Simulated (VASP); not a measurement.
# BaTiO3 (Pm-3m) in VASP: single point with r2SCAN

Aim: the single point of BaTiO3 with r2SCAN.

Program: VASP 6.6.1. These are calculated values, not measurements. Logs are shortened: lines on timing, memory, paths and dates and some standing lists are left out, and cuts for length are marked.

### Step 1. The cell of the first run

Symmetry: Pm-3m, No. 221, cubic system. Conventional cell: a = 4.019 Å, b = 4.019 Å, c = 4.019 Å, α = 90.00°, β = 90.00°, γ = 90.00°. Within 3.7 Å of Ba (site symmetry m-3m) lie 12 O at 2.84 Å and 8 Ti at 3.48 Å. O (site symmetry 4/mmm) has 2 Ti at 2.01 Å within 2.7 Å. Ti (site symmetry m-3m) has 6 O at 2.01 Å within 2.7 Å.

### Step 2. Single point, r2SCAN

POSCAR reads:

```
BaTiO3
1.0
    4.0194532092      0.0000000000      0.0000000000
    0.0000000000      4.0194532092      0.0000000000
    0.0000000000      0.0000000000      4.0194532092
Ba O Ti
1 3 1
Direct
    0.0000000000      0.0000000000      0.0000000000
    0.5000000000      0.5000000000      0.0000000000
    0.0000000000      0.5000000000      0.5000000000
    0.5000000000      0.0000000000      0.5000000000
    0.5000000000      0.5000000000      0.5000000000
```

INCAR.step1 reads:

```
SYSTEM = BaTiO3
PREC = Accurate
ENCUT = 660
ISMEAR = 0
SIGMA = 0.02
LREAL = .FALSE.
LASPH = .TRUE.
NELM = 120
NBANDS = 28
GGA = PE
ALGO = Normal
EDIFF = 1E-5
LWAVE = .TRUE.
LCHARG = .FALSE.
GGA_COMPAT = .FALSE.
```

INCAR.step2 reads:

```
SYSTEM = BaTiO3
PREC = Accurate
ENCUT = 660
EDIFF = 1E-6
ISMEAR = 0
SIGMA = 0.02
LREAL = .FALSE.
LASPH = .TRUE.
NELM = 120
ALGO = Normal
ISIF = 2
LWAVE = .FALSE.
LCHARG = .FALSE.
METAGGA = R2SCAN
LMIXTAU = .TRUE.
NBANDS = 28
ISTART = 1
GGA_COMPAT = .FALSE.
```

KPOINTS reads:

```
regular mesh
0
G
  8 8 8
  0 0 0
```

Potentials or basis: VASP PAW PBE potentials, release 64 (Ba_sv, O, Ti_sv).

Started as:

```sh
cat potpaw_PBE.64/Ba_sv/POTCAR potpaw_PBE.64/O/POTCAR potpaw_PBE.64/Ti_sv/POTCAR > POTCAR
cp INCAR.step1 INCAR
mpirun -np 1 vasp_std > vasp.out
cp INCAR.step2 INCAR
mpirun -np 1 vasp_std > vasp.out
```

OUTCAR:

```text
SYSTEM = BaTiO3
   PREC = Accurate
   ENCUT = 660
   EDIFF = 1E-6
   ISMEAR = 0
   LREAL = .FALSE.
   LASPH = .TRUE.
   NELM = 120
   ISIF = 2
   METAGGA = R2SCAN
   ISTART = 1

 ion  position               nearest neighbor table
   1  0.000  0.000  0.000-   2 2.84   3 2.84   4 2.84   3 2.84   4 2.84   2 2.84   3 2.84   3 2.84
                             2 2.84   4 2.84   4 2.84   2 2.84   5 3.48   5 3.48   5 3.48   5 3.48
   2  0.500  0.500  0.000-   5 2.01   5 2.01   1 2.84   1 2.84   1 2.84   1 2.84
   3  0.000  0.500  0.500-   5 2.01   5 2.01   1 2.84   1 2.84   1 2.84   1 2.84
   4  0.500  0.000  0.500-   5 2.01   5 2.01   1 2.84   1 2.84   1 2.84   1 2.84
   5  0.500  0.500  0.500-   2 2.01   3 2.01   4 2.01   2 2.01   4 2.01   3 2.01   1 3.48   1 3.48
                             1 3.48   1 3.48   1 3.48   1 3.48   1 3.48   1 3.48

  LATTYP: Found a simple cubic cell.
 ALAT       =     4.0194532092

  Lattice vectors:

 A1 = (   4.0194532092,   0.0000000000,   0.0000000000)
 A2 = (   0.0000000000,   4.0194532092,   0.0000000000)
 A3 = (   0.0000000000,   0.0000000000,   4.0194532092)

Analysis of symmetry for initial positions (statically):
=====================================================================
 Subroutine PRICEL returns:
 Original cell was already a primitive cell.

 Routine SETGRP: Setting up the symmetry group for a
 simple cubic supercell.

 Subroutine GETGRP returns: Found 48 space group operations
 (whereof 48 operations were pure point group operations)
 out of a pool of 48 trial point group operations.

The static configuration has the point symmetry O_h .

Analysis of symmetry for dynamics (positions and initial velocities):
=====================================================================
 Subroutine PRICEL returns:
 Original cell was already a primitive cell.

 Routine SETGRP: Setting up the symmetry group for a
 simple cubic supercell.

 Subroutine GETGRP returns: Found 48 space group operations
 (whereof 48 operations were pure point group operations)
 out of a pool of 48 trial point group operations.

The dynamic configuration has the point symmetry O_h .

 Subroutine INISYM returns: Found 48 space group operations
 (whereof 48 operations are pure point group operations),
 and found     1 'primitive' translations

----------------------------------------------------------------------------------------

                                     Primitive cell

  volume of cell :      64.9383

  direct lattice vectors                    reciprocal lattice vectors
     4.019453209  0.000000000  0.000000000     0.248790059  0.000000000  0.000000000
     0.000000000  4.019453209  0.000000000     0.000000000  0.248790059  0.000000000
     0.000000000  0.000000000  4.019453209     0.000000000  0.000000000  0.248790059

  length of vectors
     4.019453209  4.019453209  4.019453209     0.248790059  0.248790059  0.248790059

  position of ions in fractional coordinates (direct lattice)
     0.000000000  0.000000000  0.000000000
     0.500000000  0.500000000  0.000000000
     0.000000000  0.500000000  0.500000000
     0.500000000  0.000000000  0.500000000
     0.500000000  0.500000000  0.500000000

  ion indices of the primitive-cell ions
   primitive index   ion index
                 1           1
                 2           2
                 3           3
                 4           4
                 5           5

----------------------------------------------------------------------------------------

 KPOINTS: regular mesh

Automatic generation of k-mesh.
 Grid dimensions read from file:
 generate k-points for:    8    8    8

 Generating k-lattice:

  Cartesian coordinates                     Fractional coordinates (reciprocal lattice)
     0.031098757  0.000000000  0.000000000     0.125000000  0.000000000  0.000000000
     0.000000000  0.031098757  0.000000000     0.000000000  0.125000000  0.000000000
     0.000000000  0.000000000  0.031098757     0.000000000  0.000000000  0.125000000

  Length of vectors
     0.031098757  0.031098757  0.031098757

  Shift w.r.t. Gamma in fractional coordinates (k-lattice)
     0.000000000  0.000000000  0.000000000

 Subroutine IBZKPT returns following result:
 ===========================================

 Found     35 irreducible k-points:

 Following reciprocal coordinates:
            Coordinates               Weight
  0.000000  0.000000  0.000000      1.000000
  0.125000  0.000000  0.000000      6.000000
  0.250000  0.000000  0.000000      6.000000
  0.375000  0.000000  0.000000      6.000000
  0.500000  0.000000  0.000000      3.000000
  0.125000  0.125000  0.000000     12.000000
[... 16 lines left out ...]
  0.375000  0.375000  0.125000     24.000000
  0.500000  0.375000  0.125000     24.000000
 [... further k-points ...]
   k-points           NKPTS =     35   k-points in BZ     NKDIM =     35   number of bands    NBANDS=     28
   number of dos      NEDOS =    301   number of ions     NIONS =      5
   total plane-waves  NPLWV =  46656
   dimension x,y,z NGX =    36 NGY =   36 NGZ =   36
   dimension x,y,z NGXF=    72 NGYF=   72 NGZF=   72
   ions per type =               1   3   1
   NGX,Y,Z   is equivalent  to a cutoff of  14.89, 14.89, 14.89 a.u.
   NGXF,Y,Z  is equivalent  to a cutoff of  29.78, 29.78, 29.78 a.u.
 SYSTEM =  BaTiO3
   PREC   = accura    normal or accurate (medium, high low for compatibility)
   ISTART =      1    job   : 0-new  1-cont  2-samecut
   ICHARG =      0    charge: 1-file 2-atom 10-const
   ISPIN  =      1    spin polarized calculation?
   LNONCOLLINEAR =      F non collinear calculations
   LSORBIT =      F    spin-orbit coupling
   LASPH  =      T    aspherical Exc in radial PAW
   ENCUT  =  660.0 eV  48.51 Ry    6.96 a.u.   8.42  8.42  8.42*2*pi/ulx,y,z
   NELM   =    120;   NELMIN=  2; NELMDL=  0     # of ELM steps
   EDIFF  = 0.1E-05   stopping-criterion for ELM
   LREAL  =      F    real-space projection
   EDIFFG = 0.1E-04   stopping-criterion for IOM
   NSW    =      0    number of steps for IOM
   IBRION =     -1    ionic relax: 0-MD 1-quasi-New 2-CG
   NFREE  =      0    steps in history (QN), initial steepest desc. (CG)
   ISIF   =      2    stress and relaxation
   ISYM   =      2    0-nonsym 1-usesym 2-fastsym
   POTIM  = 0.5000    time-step for ionic-motion
   TEBEG  =    0.0;   TEEND  =   0.0 temperature during run
   PSTRESS=    0.0 pullay stress
   NELECT =      40.0000    total number of electrons
   NUPDOWN=      -1.0000    fix difference up-down
   EMIN   =  10.00;   EMAX   =-10.00  energy-range for DOS
   EFERMI =   0.00;   METHOD = LEGACY
   ISMEAR =     0;   SIGMA  =   0.02  broadening in eV -4-tet -1-fermi 0-gaus
   EFERMI_NEDOS =   21; number of points for ismear=-14 and -15
   IALGO  =     38    algorithm
   IMIX   =      4    mixing-type and parameters
     AMIX     =   0.40;   BMIX     =  1.00
     AMIX_MAG =   1.60;   BMIX_MAG =  1.00
  volume/ion in A,a.u.               =      12.99        87.65
  Fermi-wavevector in a.u.,A,eV,Ry     =   1.392925  2.632247 26.398583  1.940241
  Thomas-Fermi vector in A             =   2.516621
   LORBIT       =      0    0 simple, 1 ext, 2 COOP (PROOUT), +10 PAW based schemes
   METAGGA = R2SCAN    functional components
   LHFCALC =     F    Hartree Fock is set to
   AEXX    =    0.0000 exact exchange contribution
   IVDW    =     0    specifies the selected vdW correction
   LEPSILON=     F    determine dielectric tensor
   LRPA    =     F    only Hartree local field effects (RPA)
 non-spin polarized calculation
 Gauss-broadening in eV      SIGMA  =   0.02
  energy-cutoff  :      660.00
  volume of cell :       64.94
 maximum number of plane-waves:      2522
 NGX is ok and might be reduce to    36
   NGX = 17   NGY = 17   NGZ = 17

 number of electron      39.9999997 magnetization

 Free energy of the ion-electron system (eV)
  ---------------------------------------------------
  ext. energy  EPLUGINS =         0.00000000
  ---------------------------------------------------
  free energy    TOTEN  =       -74.24830586 eV

  energy without entropy =      -74.24830586  energy(sigma->0) =      -74.24830586

 E-fermi :   3.5215     XC(G=0): -11.8458

 val. band max:        3.4315308101   @ k =   0.5000   0.5000   0.5000
 cond. band min:       5.5369622371   @ k =   0.0000   0.0000   0.0000
 fundamental gap:      2.1054314270
 Fermi energy:         3.5214587579

 k-point     1 :       0.0000    0.0000    0.0000
  band No.  band energies     occupation
      1     -55.5092      2.00000
      2     -30.6596      2.00000
      3     -30.6596      2.00000
      4     -30.6596      2.00000
      5     -22.0672      2.00000
      6     -14.4006      2.00000
[... 20 lines left out ...]
     27       9.0192      0.00000
     28      11.5972      0.00000

 k-point     2 :       0.1250    0.0000    0.0000
  band No.  band energies     occupation
      1     -55.5090      2.00000
      2     -30.6676      2.00000
      3     -30.6594      2.00000
      4     -30.6594      2.00000
      5     -22.0499      2.00000
      6     -14.4057      2.00000
[... 20 lines left out ...]
     27       9.3303      0.00000
     28      11.9700      0.00000

 k-point     3 :       0.2500    0.0000    0.0000
  band No.  band energies     occupation
      1     -55.5086      2.00000
      2     -30.6868      2.00000
      3     -30.6587      2.00000
      4     -30.6587      2.00000
      5     -22.0077      2.00000
      6     -14.4629      2.00000
[... 20 lines left out ...]
     27      10.1535      0.00000
     28      12.4148      0.00000

 k-point     4 :       0.3750    0.0000    0.0000
  band No.  band energies     occupation
      1     -55.5083      2.00000
      2     -30.7059      2.00000
      3     -30.6580      2.00000
      4     -30.6580      2.00000
      5     -21.9646      2.00000
      6     -14.5596      2.00000
[... 578 lines left out ...]
     27      12.3933      0.00000
     28      12.5721      0.00000

 k-point    23 :       0.3750    0.3750    0.1250
  band No.  band energies     occupation
      1     -55.5073      2.00000
      2     -30.7033      2.00000
      3     -30.7030      2.00000
      4     -30.6643      2.00000
      5     -21.8834      2.00000
      6     -14.1418      2.00000
[... 20 lines left out ...]
     27      12.2949      0.00000
     28      12.9141      0.00000

 k-point    24 :       0.5000    0.3750    0.1250
  band No.  band energies     occupation
      1     -55.5071      2.00000
      2     -30.7108      2.00000
      3     -30.7027      2.00000
      4     -30.6640      2.00000
      5     -21.8713      2.00000
      6     -14.0925      2.00000
[... 20 lines left out ...]
     27      12.1758      0.00000
     28      13.0594      0.00000

 [... further k-points ...]

------------------------ aborting loop because EDIFF is reached ----------------------------------------

  FORCE on cell =-STRESS in cart. coord.  units (eV):
  Direction    XX          YY          ZZ          XY          YZ          ZX
  --------------------------------------------------------------------------------------
  -------------------------------------------------------------------------------------
  Total       -0.6605738     -0.6605738     -0.6605738     -0.0000000      0.0000000     -0.0000000
  in kB      -16.2978762    -16.2978762    -16.2978762     -0.0000000      0.0000000     -0.0000000
  external PRESSURE =     -16.2978762 kB  Pullay stress =       0.0000000 kB

 VOLUME and BASIS-vectors are now :
 -----------------------------------------------------------------------------
  energy-cutoff  :      660.00
  volume of cell :       64.94
      direct lattice vectors                 reciprocal lattice vectors
     4.019453209  0.000000000  0.000000000     0.248790059  0.000000000  0.000000000
     0.000000000  4.019453209  0.000000000     0.000000000  0.248790059  0.000000000
     0.000000000  0.000000000  4.019453209     0.000000000  0.000000000  0.248790059

 POSITION                                       TOTAL-FORCE (eV/Angst)
 -----------------------------------------------------------------------------------
      0.00000      0.00000      0.00000         0.000000      0.000000      0.000000
      2.00973      2.00973      0.00000         0.000000      0.000000      0.000000
      0.00000      2.00973      2.00973         0.000000      0.000000      0.000000
      2.00973      0.00000      2.00973         0.000000      0.000000      0.000000
      2.00973      2.00973      2.00973         0.000000      0.000000      0.000000
 -----------------------------------------------------------------------------------
    total drift:                                0.000000      0.000000      0.000000

  FREE ENERGIE OF THE ION-ELECTRON SYSTEM (eV)
  ---------------------------------------------------
  free  energy   TOTEN  =       -74.2483058608 eV

  energy  without entropy=      -74.2483058608  energy(sigma->0) =      -74.24830586
```

Run time: 5.6 min. Hardware: 1 thread of Intel Xeon 8481C, shared host; peak memory 0.27 GiB.

What came out:

| Property | Result |
| --- | --- |
| Free energy | -74.2483 eV |
| Pressure | -1.6 GPa |
| Band gap on the k mesh | 2.11 eV (least direct gap 2.27 eV) |

Levels at points of the mesh, in eV from the valence-band top:
```
           k point  band 17  band 18  band 19  band 20  band 21  band 22  band 23  band 24
(0.00, 0.00, 0.00)    -1.10    -0.17    -0.17    -0.17     2.11     2.11     2.11     4.08
(0.50, 0.00, 0.00)    -1.81    -1.81    -0.75    -0.75     2.25     3.78     3.78     4.09
(0.50, 0.50, 0.00)    -1.79    -0.89    -0.89    -0.09     3.79     3.79     4.22     4.98
(0.50, 0.50, 0.50)    -2.43     0.00     0.00     0.00     4.46     4.46     4.46     7.36
```

Caveat: the PAW data sets were made with another functional, which shifts forces and pressure a little; spin-orbit coupling is left out, which moves the levels of the heavy elements.
